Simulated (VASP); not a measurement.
# SnS in VASP: single point with PBEsol

Aim: the single point of SnS with PBEsol.

All numbers are computed with VASP 6.6.1; they aren't measurements. Logs are shortened: lines on timing, memory, paths and dates and some standing lists are left out, and cuts for length are marked.

### 1 The cell of the first run

The cell holds a slab with vacuum, 18 atoms: a = 5.739 Å, b = 7.029 Å, c = 25.267 Å, α = 90.00°, β = 90.00°, γ = 114.09°.

### 2 Single point, PBEsol

File INCAR:

```
ALGO = Normal
DIPOL = 0.5 0.5 0.500
EDIFF = 1E-6
ENCUT = 520
GGA = PS
IDIPOL = 3
ISIF = 2
ISMEAR = 0
ISYM = 0
KPAR = 4
LASPH = True
LCHARG = False
LDIPOL = True
LREAL = Auto
LWAVE = False
NBANDS = 105
NELM = 80
PREC = Accurate
SIGMA = 0.05
```

File KPOINTS:

```
k-points
0
Gamma
  5 4 1
```

File POSCAR:

```
SnS
1.0
    5.7394068124      0.0000000000      0.0000000000
   -2.8697034062      6.4168518916      0.0000000000
    0.0000000000      0.0000000000     25.2669630265
Sn S
9 9
Direct
    0.1930910169      0.3863998854      0.3048561018
    0.8870215689      0.7733695415      0.3410690680
    0.6033249794      0.2062300670      0.3954278207
    0.3043440123      0.6084754693      0.4474250459
   -0.0000006161     -0.0000012154      0.4999992341
    0.6956564201      0.3915252842      0.5525734793
    0.3966756752      0.7937712764      0.6045720741
    0.1129784937      0.2266306187      0.6589295398
    0.8069068505      0.6135959398      0.6951435784
    0.6999216479      0.3987882143      0.3019037960
    0.3786411428      0.7570604214      0.3487804851
    0.1043060940      0.2083760658      0.3992822881
    0.8082929840      0.6162123208      0.4387883725
    0.5000002397      0.0000002512      0.5000017310
    0.1917096904      0.3837929970      0.5612118695
    0.8956945746      0.7916254789      0.6007192082
    0.6213578253      0.2429374737      0.6512189841
    0.3000774002      0.6012099102      0.6980973233
```

Potentials or basis: VASP PAW PBE potentials, release 64 (Sn_d, S).

Launch:

```
cat potpaw_PBE.64/Sn_d/POTCAR potpaw_PBE.64/S/POTCAR > POTCAR
mpirun -np 4 vasp_std > vasp.out
```

OUTCAR:

```text
EDIFF = 1E-6
   ENCUT = 520
   GGA = PS
   ISIF = 2
   ISMEAR = 0
   ISYM = 0
   LASPH = True
   LREAL = Auto
   NELM = 80
   PREC = Accurate

 ion  position               nearest neighbor table
   1  0.193  0.386  0.305-  11 2.62  12 2.65  10 2.87  10 2.88
   2  0.887  0.773  0.341-  10 2.60  13 2.67  11 2.88  11 2.88  12 3.16
   3  0.603  0.206  0.395-  10 2.67  13 2.85  12 2.87  12 2.87  14 2.96  11 3.11
   4  0.304  0.608  0.447-  11 2.67  12 2.84  14 2.84  13 2.88  13 2.88  15 3.22
   5  1.000  1.000  0.500-  14 2.87  14 2.87  12 2.87  16 2.87  13 2.91  15 2.91
   6  0.696  0.392  0.553-  17 2.67  16 2.84  14 2.84  15 2.88  15 2.88  13 3.22
   7  0.397  0.794  0.605-  18 2.67  15 2.85  16 2.87  16 2.87  14 2.96  17 3.11
   8  0.113  0.227  0.659-  18 2.60  15 2.67  17 2.88  17 2.88  16 3.16
   9  0.807  0.614  0.695-  17 2.62  16 2.65  18 2.87  18 2.88
  10  0.700  0.399  0.302-   2 2.60   3 2.67   1 2.87   1 2.88
  11  0.379  0.757  0.349-   1 2.62   4 2.67   2 2.88   2 2.88   3 3.11
  12  0.104  0.208  0.399-   1 2.65   4 2.84   3 2.87   3 2.87   5 2.87   2 3.16
  13  0.808  0.616  0.439-   2 2.67   3 2.85   4 2.88   4 2.88   5 2.91   6 3.22
  14  0.500  0.000  0.500-   6 2.84   4 2.84   5 2.87   5 2.87   7 2.96   3 2.96
  15  0.192  0.384  0.561-   8 2.67   7 2.85   6 2.88   6 2.88   5 2.91   4 3.22
  16  0.896  0.792  0.601-   9 2.65   6 2.84   7 2.87   7 2.87   5 2.87   8 3.16
  17  0.621  0.243  0.651-   9 2.62   6 2.67   8 2.88   8 2.88   7 3.11
  18  0.300  0.601  0.698-   8 2.60   7 2.67   9 2.87   9 2.88

IMPORTANT INFORMATION: All symmetrisations will be switched off!
NOSYMM: (Re-)initialisation of all symmetry stuff for point group C_1.

----------------------------------------------------------------------------------------

                                     Primitive cell

  volume of cell :     930.5550

  direct lattice vectors                    reciprocal lattice vectors
     5.739406812  0.000000000  0.000000000     0.174234034  0.077919829  0.000000000
    -2.869703406  6.416851892  0.000000000     0.000000000  0.155839657  0.000000000
     0.000000000  0.000000000 25.266963027     0.000000000  0.000000000  0.039577372

  length of vectors
     5.739406812  7.029309058 25.266963027     0.190863821  0.155839657  0.039577372

  position of ions in fractional coordinates (direct lattice)
     0.193091017  0.386399885  0.304856102
     0.887021569  0.773369542  0.341069068
     0.603324979  0.206230067  0.395427821
     0.304344012  0.608475469  0.447425046
     0.999999384  0.999998785  0.499999234
     0.695656420  0.391525284  0.552573479
[... 10 lines left out ...]
     0.621357825  0.242937474  0.651218984
     0.300077400  0.601209910  0.698097323

  ion indices of the primitive-cell ions
   primitive index   ion index
                 1           1
                 2           2
                 3           3
                 4           4
                 5           5
                 6           6
[... 113 lines left out ...]
  volume/ion in A,a.u.               =      51.70       348.87
  Fermi-wavevector in a.u.,A,eV,Ry     =   0.946786  1.789165 12.196303  0.896403
  Thomas-Fermi vector in A             =   2.074817
   LORBIT       =      0    0 simple, 1 ext, 2 COOP (PROOUT), +10 PAW based schemes
   GGA     = PS    functional components
   LHFCALC =     F    Hartree Fock is set to
   AEXX    =    0.0000 exact exchange contribution
   IVDW    =     0    specifies the selected vdW correction
   LEPSILON=     F    determine dielectric tensor
   LRPA    =     F    only Hartree local field effects (RPA)
 non-spin polarized calculation
 Gauss-broadening in eV      SIGMA  =   0.05
  energy-cutoff  :      520.00
  volume of cell :      930.56
 maximum number of plane-waves:     25122
 NGX is ok and might be reduce to    48
   NGX = 21   NGY = 27   NGZ = 93

 dipolmoment           0.000000      0.000000     -0.000074 electrons x Angstroem

 number of electron     179.9999994 magnetization

 dipolmoment           0.000000      0.000000      0.000047 electrons x Angstroem

 Free energy of the ion-electron system (eV)
  ---------------------------------------------------
  ext. energy  EPLUGINS =         0.00000000
  ---------------------------------------------------
  free energy    TOTEN  =       -84.44374632 eV

  energy without entropy =      -84.44374632  energy(sigma->0) =      -84.44374632

 E-fermi :   0.8736     XC(G=0):  -5.1703

 val. band max:        0.6091479550   @ k =   0.4000   0.5000   0.0000
 cond. band min:       1.3194950366   @ k =   0.4000  -0.0000   0.0000
 fundamental gap:      0.7103470816
 Fermi energy:         0.8736252859

 k-point     1 :       0.0000    0.0000    0.0000
  band No.  band energies     occupation
      1     -20.8810      2.00000
      2     -20.8655      2.00000
      3     -20.8545      2.00000
      4     -20.8527      2.00000
      5     -20.8415      2.00000
      6     -20.8351      2.00000
[... 1144 lines left out ...]
    101       2.7783      0.00000
    102       3.0700      0.00000
 [bands above 102 left out]

------------------------ aborting loop because EDIFF is reached ----------------------------------------

 vacuum level on the upper side and lower side of the slab       (xc-potential included)        -0.096        -0.096

  FORCE on cell =-STRESS in cart. coord.  units (eV):
  Direction    XX          YY          ZZ          XY          YZ          ZX
  --------------------------------------------------------------------------------------
  -------------------------------------------------------------------------------------
  Total       -0.7546388     -1.1730207     -0.0704420      0.0079133     -0.0064509      0.0053270
  in kB       -1.2992946     -2.0196410     -0.1212831      0.0136246     -0.0111068      0.0091717
  external PRESSURE =      -1.1467396 kB  Pullay stress =       0.0000000 kB

 VOLUME and BASIS-vectors are now :
 -----------------------------------------------------------------------------
  energy-cutoff  :      520.00
  volume of cell :      930.56
      direct lattice vectors                 reciprocal lattice vectors
     5.739406812  0.000000000  0.000000000     0.174234034  0.077919829  0.000000000
    -2.869703406  6.416851892  0.000000000     0.000000000  0.155839657  0.000000000
     0.000000000  0.000000000 25.266963027     0.000000000  0.000000000  0.039577372

 POSITION                                       TOTAL-FORCE (eV/Angst)
 -----------------------------------------------------------------------------------
     -0.00063      2.47947      7.70279        -0.007507      0.006363     -0.008483
      2.87164      4.96260      8.61778        -0.006343     -0.008771     -0.009421
      2.87091      1.32335      9.99126        -0.001262     -0.002003     -0.001195
      0.00061      3.90450     11.30507        -0.004545     -0.003462     -0.004502
      2.86970      6.41684     12.63346        -0.000005      0.000056      0.000247
      2.86909      2.51236     13.96185         0.004533      0.003458      0.004904
[... 10 lines left out ...]
      2.86907      1.55889     16.45433        -0.000877     -0.006256      0.005136
     -0.00303      3.85787     17.63880        -0.001549     -0.002621      0.009226
 -----------------------------------------------------------------------------------
    total drift:                                0.000091      0.000264      0.000534

  FREE ENERGIE OF THE ION-ELECTRON SYSTEM (eV)
  ---------------------------------------------------
  free  energy   TOTEN  =       -84.4437463235 eV

  energy  without entropy=      -84.4437463235  energy(sigma->0) =      -84.44374632

 vacuum level on the upper side and lower side of the slab         4.977         4.977
```

stdout:

```text
POSCAR found type information on POSCAR SnS
 POSCAR found :  2 types and      18 ions
 scaLAPACK will be used
 -----------------------------------------------------------------------------
|                                                                             |
|                                                                             |
[... 21 lines left out ...]
|     Results are often still useful ...                                      |
|                                                                             |
 -----------------------------------------------------------------------------

 POSCAR, INCAR and KPOINTS ok, starting setup
 FFT: planning ... GRIDC
 FFT: planning ... GRID_SOFT
 FFT: planning ... GRID
 WAVECAR not read
 entering main loop
```

It took 22 min on 4 MPI ranks of AMD EPYC 7R43 (Zen 3), shared host; peak memory 1.3 GiB.

What came out:

```
Free energy            : -84.4437 eV
Largest force          : 0.015 eV/Å
Band gap on the k mesh : 0.71 eV (least direct gap 0.72 eV)
```

Forces in eV/Å, atoms in the order of the input:
```
Sn  -0.008  0.006 -0.008
Sn  -0.006 -0.009 -0.009
Sn  -0.001 -0.002 -0.001
Sn  -0.005 -0.003 -0.005
Sn   0.000  0.000  0.000
Sn   0.005  0.003  0.005
Sn   0.001  0.002  0.001
Sn   0.006  0.009  0.010
Sn   0.007 -0.006  0.009
S    0.002  0.003 -0.009
S    0.001  0.006 -0.005
S   -0.001 -0.007 -0.011
S    0.001 -0.002  0.011
S    0.000  0.000  0.000
S   -0.001  0.002 -0.012
S    0.001  0.007  0.010
S   -0.001 -0.006  0.005
S   -0.002 -0.003  0.009
```

Caveat: semilocal functionals underestimate gaps, and a narrow one can read as zero; the PAW data sets were made with another functional, which shifts forces and pressure a little; spin-orbit coupling is left out, which moves the levels of the heavy elements.
